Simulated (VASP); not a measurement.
# AlH8 (I4/mmm) in VASP: further runs

Runs on AlH8. Level: PBE. Tasks: single point, relaxation of cell and atoms.

Program: VASP 6.6.1. These are calculated values, not measurements. Logs are shortened: lines on timing, memory, paths and dates and some standing lists are left out, and cuts for length are marked.

**1. The cell of the first run**

Symmetry: I4/mmm, No. 139, tetragonal system. Conventional cell: a = 6.819 Å, b = 6.819 Å, c = 3.191 Å, α = 90.00°, β = 90.00°, γ = 90.00°. Within 3.0 Å of Al (site symmetry 4/mmm) lie 12 H at 2.23 to 2.25 Å. H (site symmetry m2m) has 10 H at 2.21 to 2.33 Å and 2 Al at 2.23 Å within 2.9 Å. H (site symmetry m2m) has 1 Al at 2.25 Å and 11 H at 2.25 to 2.33 Å within 3.0 Å.

The cell was generated, and may not be a known phase.

**2. Single point, PBE**

The input, INCAR:

```
PREC = Accurate ; ENCUT = 520
EDIFF = 1E-7 ; ISMEAR = 0
SIGMA = 0.1 ; LREAL = F
LASPH = T ; NELM = 60
ALGO = Normal ; ISIF = 2
LWAVE = F ; LCHARG = T
GGA = PE ; LELF = T
LVHAR = T ; NBANDS = 16
```

The input, KPOINTS:

```
Automatic mesh
0
Gamma
  6 6 6
```

The input, POSCAR:

```
AlH8
1.0
   -3.4093735100      3.4093735100      1.5955304900
    3.4093735100     -3.4093735100      1.5955304900
    3.4093735100      3.4093735100     -1.5955304900
Al H
1 8
Direct
    0.0000000000      0.0000000000      0.0000000000
    0.3381524400      0.3381524400      0.6763048800
    0.6618475600      0.6618475600      0.3236951200
    0.6618475600      0.3381524400      0.0000000000
    0.0000000000      0.6707217700      0.6707217700
    0.3292782300      0.0000000000      0.3292782300
    0.6707217700      0.0000000000      0.6707217700
    0.0000000000      0.3292782300      0.3292782300
    0.3381524400      0.6618475600      0.0000000000
```

Potentials or basis: VASP PAW PBE potentials, release 64 (Al, H).

The run is started by

```bash
$ cat potpaw_PBE.64/Al/POTCAR potpaw_PBE.64/H/POTCAR > POTCAR
$ mpirun -np 1 vasp_std > vasp.out
```

OUTCAR:

```text
PREC = Accurate
   ENCUT = 520
   EDIFF = 1E-7
   ISMEAR = 0
   LREAL = F
   LASPH = T
   NELM = 60
   ISIF = 2
   GGA = PE

 ion  position               nearest neighbor table
   1  0.000  0.000  0.000-
   2  0.338  0.338  0.676-
   3  0.662  0.662  0.324-
   4  0.662  0.338  0.000-
   5  0.000  0.671  0.671-
   6  0.329  0.000  0.329-
   7  0.671  0.000  0.671-
   8  0.000  0.329  0.329-
   9  0.338  0.662  0.000-

  LATTYP: Found a body centered tetragonal cell.
 ALAT       =     6.8187470200
 C/A-ratio  =     0.4679834830

  Lattice vectors:

 A1 = (  -3.4093735100,   3.4093735100,   1.5955304900)
 A2 = (   3.4093735100,  -3.4093735100,   1.5955304900)
 A3 = (   3.4093735100,   3.4093735100,  -1.5955304900)

Analysis of symmetry for initial positions (statically):
=====================================================================
 Subroutine PRICEL returns:
 Original cell was already a primitive cell.

 Routine SETGRP: Setting up the symmetry group for a
 body centered tetragonal supercell.

 Subroutine GETGRP returns: Found 16 space group operations
 (whereof 16 operations were pure point group operations)
 out of a pool of 16 trial point group operations.

The static configuration has the point symmetry D_4h.

Analysis of symmetry for dynamics (positions and initial velocities):
=====================================================================
 Subroutine PRICEL returns:
 Original cell was already a primitive cell.

 Routine SETGRP: Setting up the symmetry group for a
 body centered tetragonal supercell.

 Subroutine GETGRP returns: Found 16 space group operations
 (whereof 16 operations were pure point group operations)
 out of a pool of 16 trial point group operations.

The dynamic configuration has the point symmetry D_4h.

 Subroutine INISYM returns: Found 16 space group operations
 (whereof 16 operations are pure point group operations),
 and found     1 'primitive' translations

----------------------------------------------------------------------------------------

                                     Primitive cell

  volume of cell :      74.1847

  direct lattice vectors                    reciprocal lattice vectors
    -3.409373510  3.409373510  1.595530490     0.000000000  0.146654510  0.313375397
     3.409373510 -3.409373510  1.595530490     0.146654510  0.000000000  0.313375397
     3.409373510  3.409373510 -1.595530490     0.146654510  0.146654510  0.000000000

  length of vectors
     5.078717654  5.078717654  5.078717654     0.345993763  0.345993763  0.207400796

  position of ions in fractional coordinates (direct lattice)
     0.000000000  0.000000000  0.000000000
     0.338152440  0.338152440  0.676304880
     0.661847560  0.661847560  0.323695120
     0.661847560  0.338152440  0.000000000
     0.000000000  0.670721770  0.670721770
     0.329278230  0.000000000  0.329278230
     0.670721770  0.000000000  0.670721770
     0.000000000  0.329278230  0.329278230
     0.338152440  0.661847560  0.000000000

  ion indices of the primitive-cell ions
   primitive index   ion index
                 1           1
                 2           2
                 3           3
                 4           4
                 5           5
                 6           6
                 7           7
                 8           8
                 9           9

----------------------------------------------------------------------------------------

 KPOINTS: Automatic mesh

Automatic generation of k-mesh.
 Grid dimensions read from file:
 generate k-points for:    6    6    6

 Generating k-lattice:

  Cartesian coordinates                     Fractional coordinates (reciprocal lattice)
     0.000000000  0.024442418  0.052229233     0.166666667  0.000000000 -0.000000000
     0.024442418  0.000000000  0.052229233     0.000000000  0.166666667 -0.000000000
     0.024442418  0.024442418  0.000000000     0.000000000  0.000000000  0.166666667

  Length of vectors
     0.057665627  0.057665627  0.034566799

  Shift w.r.t. Gamma in fractional coordinates (k-lattice)
     0.000000000  0.000000000  0.000000000

 Subroutine IBZKPT returns following result:
 ===========================================

 Found     30 irreducible k-points:

 Following reciprocal coordinates:
            Coordinates               Weight
  0.000000  0.000000  0.000000      1.000000
  0.166667  0.000000 -0.000000      8.000000
  0.333333 -0.000000  0.000000      8.000000
  0.500000  0.000000 -0.000000      4.000000
  0.166667  0.166667  0.000000      8.000000
  0.333333  0.166667  0.000000     16.000000
[... 16 lines left out ...]
 -0.333333 -0.333333  0.166667      8.000000
 -0.166667 -0.333333  0.166667      8.000000
 [... further k-points ...]
   k-points           NKPTS =     30   k-points in BZ     NKDIM =     30   number of bands    NBANDS=     16
   number of dos      NEDOS =    301   number of ions     NIONS =      9
   total plane-waves  NPLWV =  64000
   dimension x,y,z NGX =    40 NGY =   40 NGZ =   40
   dimension x,y,z NGXF=    80 NGYF=   80 NGZF=   80
   ions per type =               1   8
   NGX,Y,Z   is equivalent  to a cutoff of  13.09, 13.09, 13.09 a.u.
   NGXF,Y,Z  is equivalent  to a cutoff of  26.19, 26.19, 26.19 a.u.
 SYSTEM =  unknown system
   PREC   = accura    normal or accurate (medium, high low for compatibility)
   ISTART =      0    job   : 0-new  1-cont  2-samecut
   ICHARG =      2    charge: 1-file 2-atom 10-const
   ISPIN  =      1    spin polarized calculation?
   LNONCOLLINEAR =      F non collinear calculations
   LSORBIT =      F    spin-orbit coupling
   LASPH  =      T    aspherical Exc in radial PAW
   ENCUT  =  520.0 eV  38.22 Ry    6.18 a.u.   9.44  9.44  9.44*2*pi/ulx,y,z
   NELM   =     60;   NELMIN=  2; NELMDL= -5     # of ELM steps
   EDIFF  = 0.1E-06   stopping-criterion for ELM
   LREAL  =      F    real-space projection
   EDIFFG = 0.1E-05   stopping-criterion for IOM
   NSW    =      0    number of steps for IOM
   IBRION =     -1    ionic relax: 0-MD 1-quasi-New 2-CG
   NFREE  =      0    steps in history (QN), initial steepest desc. (CG)
   ISIF   =      2    stress and relaxation
   ISYM   =      2    0-nonsym 1-usesym 2-fastsym
   POTIM  = 0.5000    time-step for ionic-motion
   TEBEG  =    0.0;   TEEND  =   0.0 temperature during run
   PSTRESS=    0.0 pullay stress
   NELECT =      11.0000    total number of electrons
   NUPDOWN=      -1.0000    fix difference up-down
   EMIN   =  10.00;   EMAX   =-10.00  energy-range for DOS
   EFERMI =   0.00;   METHOD = LEGACY
   ISMEAR =     0;   SIGMA  =   0.10  broadening in eV -4-tet -1-fermi 0-gaus
   EFERMI_NEDOS =   21; number of points for ismear=-14 and -15
   IALGO  =     38    algorithm
   IMIX   =      4    mixing-type and parameters
     AMIX     =   0.40;   BMIX     =  1.00
     AMIX_MAG =   1.60;   BMIX_MAG =  1.00
  volume/ion in A,a.u.               =       8.24        55.62
  Fermi-wavevector in a.u.,A,eV,Ry     =   0.866498  1.637444 10.215513  0.750819
  Thomas-Fermi vector in A             =   1.984896
   LORBIT       =      0    0 simple, 1 ext, 2 COOP (PROOUT), +10 PAW based schemes
   GGA     = PE    functional components
   LHFCALC =     F    Hartree Fock is set to
   AEXX    =    0.0000 exact exchange contribution
   IVDW    =     0    specifies the selected vdW correction
   LEPSILON=     F    determine dielectric tensor
   LRPA    =     F    only Hartree local field effects (RPA)
 non-spin polarized calculation
 Gauss-broadening in eV      SIGMA  =   0.10
  energy-cutoff  :      520.00
  volume of cell :       74.18
 maximum number of plane-waves:      2018
 NGX is ok and might be reduce to    40

 number of electron      11.0000000 magnetization

 Free energy of the ion-electron system (eV)
  ---------------------------------------------------
  ext. energy  EPLUGINS =         0.00000000
  ---------------------------------------------------
  free energy    TOTEN  =       -19.42218650 eV

  energy without entropy =      -19.41295249  energy(sigma->0) =      -19.41756950

 E-fermi :  -0.3505     XC(G=0):  -8.5083

 val. band max:       -0.3511802724   @ k =   0.1667   0.1667   0.1667
 cond. band min:      -0.3427696503   @ k =   0.3333   0.1667   0.1667
 fundamental gap:      0.0084106221
 Fermi energy:        -0.3504723382

 k-point     1 :       0.0000    0.0000    0.0000
  band No.  band energies     occupation
      1      -9.1251      2.00000
      2      -3.7057      2.00000
      3      -3.7057      2.00000
      4      -2.4239      2.00000
      5      -2.4180      2.00000
      6       0.9589      0.00000
[... 8 lines left out ...]
     15      11.1581      0.00000
     16      11.1581      0.00000

 k-point     2 :       0.1667    0.0000   -0.0000
  band No.  band energies     occupation
      1      -8.6662      2.00000
      2      -3.7747      2.00000
      3      -3.7467      2.00000
      4      -1.6847      2.00000
      5      -1.6080      2.00000
      6       0.2127      0.00000
[... 8 lines left out ...]
     15      12.2876      0.00000
     16      12.7352      0.00000

 k-point     3 :       0.3333   -0.0000    0.0000
  band No.  band energies     occupation
      1      -7.3129      2.00000
      2      -3.4382      2.00000
      3      -3.3003      2.00000
      4      -2.0256      2.00000
      5      -0.8193      2.00000
      6      -0.4991      1.96439
[... 8 lines left out ...]
     15      11.5633      0.00000
     16      11.6148      0.00000

 k-point     4 :       0.5000    0.0000   -0.0000
  band No.  band energies     occupation
      1      -5.5006      2.00000
      2      -4.6539      2.00000
      3      -2.4162      2.00000
      4      -2.1919      2.00000
      5      -2.0889      2.00000
      6      -1.7330      2.00000
[... 8 lines left out ...]
     15      10.4256      0.00000
     16      10.5917      0.00000

 k-point     5 :       0.1667    0.1667    0.0000
  band No.  band energies     occupation
      1      -7.4566      2.00000
      2      -3.4881      2.00000
      3      -2.2815      2.00000
      4      -2.0156      2.00000
      5      -0.9051      2.00000
      6      -0.7819      2.00000
[... 8 lines left out ...]
     15      11.3164      0.00000
     16      11.9335      0.00000

 k-point     6 :       0.3333    0.1667    0.0000
  band No.  band energies     occupation
      1      -5.5619      2.00000
      2      -4.4162      2.00000
      3      -3.1008      2.00000
      4      -2.3221      2.00000
      5      -1.8217      2.00000
      6      -1.1219      2.00000
[... 8 lines left out ...]
     15      10.9360      0.00000
     16      11.5183      0.00000
[... 267 lines left out ...]
 k-point    21 :      -0.3333    0.5000    0.1667
  band No.  band energies     occupation
      1      -7.6381      2.00000
      2      -5.9204      2.00000
      3      -4.4429      2.00000
      4      -2.9099      2.00000
      5       0.0136      0.00000
      6       0.8220      0.00000
[... 8 lines left out ...]
     15      11.2962      0.00000
     16      11.7061      0.00000

 k-point    22 :      -0.1667    0.5000    0.1667
  band No.  band energies     occupation
      1      -6.5337      2.00000
      2      -4.2609      2.00000
      3      -4.1578      2.00000
      4      -2.7296      2.00000
      5      -2.1745      2.00000
      6       0.2107      0.00000
[... 8 lines left out ...]
     15      11.0042      0.00000
     16      11.0462      0.00000

 k-point    23 :      -0.3333   -0.3333    0.1667
  band No.  band energies     occupation
      1      -6.2088      2.00000
      2      -4.8058      2.00000
      3      -3.9019      2.00000
      4      -2.8399      2.00000
      5      -2.7254      2.00000
      6       0.2677      0.00000
[... 8 lines left out ...]
     15      10.1276      0.00000
     16      11.2907      0.00000

 k-point    24 :      -0.1667   -0.3333    0.1667
  band No.  band energies     occupation
      1      -5.7554      2.00000
      2      -4.0647      2.00000
      3      -2.7179      2.00000
      4      -2.7035      2.00000
      5      -1.5730      2.00000
      6      -1.1551      2.00000
[... 8 lines left out ...]
     15      10.9260      0.00000
     16      10.9631      0.00000

 [... further k-points ...]

------------------------ aborting loop because EDIFF is reached ----------------------------------------

  FORCE on cell =-STRESS in cart. coord.  units (eV):
  Direction    XX          YY          ZZ          XY          YZ          ZX
  --------------------------------------------------------------------------------------
  -------------------------------------------------------------------------------------
  Total       -9.2341074     -9.2341074     -9.1937949      0.0000000      0.0000000      0.0000000
  in kB     -199.4303447   -199.4303447   -198.5597100      0.0000000      0.0000000      0.0000000
  external PRESSURE =    -199.1401331 kB  Pullay stress =       0.0000000 kB

 VOLUME and BASIS-vectors are now :
 -----------------------------------------------------------------------------
  energy-cutoff  :      520.00
  volume of cell :       74.18
      direct lattice vectors                 reciprocal lattice vectors
    -3.409373510  3.409373510  1.595530490     0.000000000  0.146654510  0.313375397
     3.409373510 -3.409373510  1.595530490     0.146654510  0.000000000  0.313375397
     3.409373510  3.409373510 -1.595530490     0.146654510  0.146654510  0.000000000

 POSITION                                       TOTAL-FORCE (eV/Angst)
 -----------------------------------------------------------------------------------
      0.00000      0.00000      0.00000        -0.000000     -0.000000     -0.000000
      2.30578      2.30578      0.00000         0.424207      0.424207     -0.000000
      1.10360      1.10360      1.59553        -0.424207     -0.424207      0.000000
     -1.10360      1.10360      1.59553         0.424207     -0.424207     -0.000000
      4.57348      0.00000      0.00000         0.394342     -0.000000     -0.000000
      0.00000      2.24526      0.00000        -0.000000     -0.394342      0.000000
      0.00000      4.57348      0.00000         0.000000      0.394342     -0.000000
      2.24526      0.00000      0.00000        -0.394342     -0.000000      0.000000
      1.10360     -1.10360      1.59553        -0.424207      0.424207     -0.000000
 -----------------------------------------------------------------------------------
    total drift:                               -0.000000     -0.000000      0.000000

  FREE ENERGIE OF THE ION-ELECTRON SYSTEM (eV)
  ---------------------------------------------------
  free  energy   TOTEN  =       -19.4221865010 eV

  energy  without entropy=      -19.4129524906  energy(sigma->0) =      -19.41756950
```

It took 49 s on 1 thread of Intel Xeon Platinum 8559C (Emerald Rapids), shared host; peak memory 0.23 GiB.

Results:

* Free energy: -19.4222 eV
* Pressure: -19.9 GPa
* Largest force: 0.600 eV/Å
* Band gap on the k mesh: zero (an odd number of electrons rules out a gap without spin polarisation)

Forces in eV/Å, atoms in the order of the input:
```
Al   0.000  0.000  0.000
H    0.424  0.424  0.000
H   -0.424 -0.424  0.000
H    0.424 -0.424  0.000
H    0.394  0.000  0.000
H    0.000 -0.394  0.000
H    0.000  0.394  0.000
H   -0.394  0.000  0.000
H   -0.424  0.424  0.000
```

Stress tensor (GPa, compression positive):
```
-19.94   0.00   0.00
  0.00 -19.94   0.00
  0.00   0.00 -19.86
```

Levels at points of the mesh, in eV from the Fermi level:
| k point | band 1 | band 2 | band 3 | band 4 | band 5 | band 6 | band 7 | band 8 | band 9 | band 10 |
| --- | --- | --- | --- | --- | --- | --- | --- | --- | --- | --- |
| (0.00, 0.00, 0.00) | -8.77 | -3.36 | -3.36 | -2.07 | -2.07 | 1.31 | 1.58 | 1.58 | 4.09 | 7.42 |
| (0.50, 0.00, 0.00) | -5.15 | -4.30 | -2.07 | -1.84 | -1.74 | -1.38 | -0.52 | 1.54 | 3.05 | 4.80 |
| (0.50, 0.50, 0.00) | -7.87 | -6.45 | -2.75 | -0.91 | -0.90 | -0.75 | 1.98 | 2.83 | 4.71 | 7.10 |
| (0.50, 0.50, 0.50) | -7.00 | -5.53 | -5.53 | -4.30 | 2.06 | 2.08 | 2.77 | 2.77 | 5.91 | 6.73 |

Caveat: the k points lie up to 0.36 Å⁻¹ apart, too coarse for converged energies and pressures of a metal; an odd number of electrons without spin polarisation forces a metal; a magnetic or distorted state may lie lower.

**3. Single point, PBE**

This run uses another cell than the first one, of 9.50 Å³/atom.

The input, INCAR:

```
  PREC = Accurate
  ENCUT = 520
  EDIFF = 1E-7
  ISMEAR = 0
  SIGMA = 0.1
  LREAL = F
  LASPH = T
  NELM = 60
  ALGO = Normal
  ISIF = 2
  LWAVE = F
  LCHARG = F
  GGA = PE
  NBANDS = 16
```

The input, KPOINTS:

```
regular mesh
0
Gamma
  6 6 6
```

The input, POSCAR:

```
AlH8
1.0
   -3.5241563481      3.5241563481      1.7204596004
    3.5241563481     -3.5241563481      1.7204596004
    3.5241563481      3.5241563481     -1.7204596004
Al H
1 8
Direct
    0.0000000000      0.0000000000      0.0000000000
    0.3973368332      0.3973368332      0.7946736663
    0.6026631668      0.6026631668      0.2053263337
    0.6026631668      0.3973368332      0.0000000000
    0.0000000000      0.5519986880      0.5519986880
    0.4480013120      0.0000000000      0.4480013120
    0.5519986880      0.0000000000      0.5519986880
    0.0000000000      0.4480013120      0.4480013120
    0.3973368332      0.6026631668      0.0000000000
```

Potentials or basis: VASP PAW PBE potentials, release 64 (Al, H).

The run is started by

```bash
$ cat potpaw_PBE.64/Al/POTCAR potpaw_PBE.64/H/POTCAR > POTCAR
$ mpirun -np 1 vasp_std > vasp.out
```

Wall time 60 s (1 thread of Intel Xeon Platinum 8559C (Emerald Rapids), shared host); peak memory 0.23 GiB.

It converged, with:

```
Free energy            : -25.8392 eV
Pressure               : 0.1 GPa
Largest force          : 0.012 eV/Å
Band gap on the k mesh : zero (an odd number of electrons rules out a gap without spin polarisation)
```

Forces on the atoms (eV/Å):
```
Al   0.000  0.000  0.000
H   -0.005 -0.005  0.000
H    0.005  0.005  0.000
H   -0.005  0.005  0.000
H   -0.012  0.000  0.000
H    0.000  0.012  0.000
H    0.000 -0.012  0.000
H    0.012  0.000  0.000
H    0.005 -0.005  0.000
```

Stress tensor (GPa, compression positive):
```
0.05 0.00 0.00
0.00 0.05 0.00
0.00 0.00 0.13
```

Levels at points of the mesh, in eV from the Fermi level:
| k point | band 1 | band 2 | band 3 | band 4 | band 5 | band 6 | band 7 | band 8 | band 9 | band 10 |
| --- | --- | --- | --- | --- | --- | --- | --- | --- | --- | --- |
| (0.00, 0.00, 0.00) | -9.19 | -7.24 | -2.20 | -2.20 | -0.47 | 2.44 | 3.92 | 5.29 | 6.01 | 6.01 |
| (0.50, 0.00, 0.00) | -7.66 | -5.03 | -4.91 | -2.14 | -1.26 | -1.07 | 2.58 | 3.34 | 5.24 | 7.23 |
| (0.50, 0.50, 0.00) | -8.88 | -7.63 | -2.57 | -2.10 | -0.49 | 2.40 | 4.34 | 4.69 | 5.18 | 6.58 |
| (0.50, 0.50, 0.50) | -8.76 | -7.52 | -3.00 | -3.00 | -0.53 | 4.22 | 4.94 | 5.03 | 6.16 | 6.16 |

Caveat: an odd number of electrons without spin polarisation forces a metal; a magnetic or distorted state may lie lower.

(Continued in part 2 of 2.)

The gap in the log of VASP goes by the Fermi energy; the results here count the filled bands.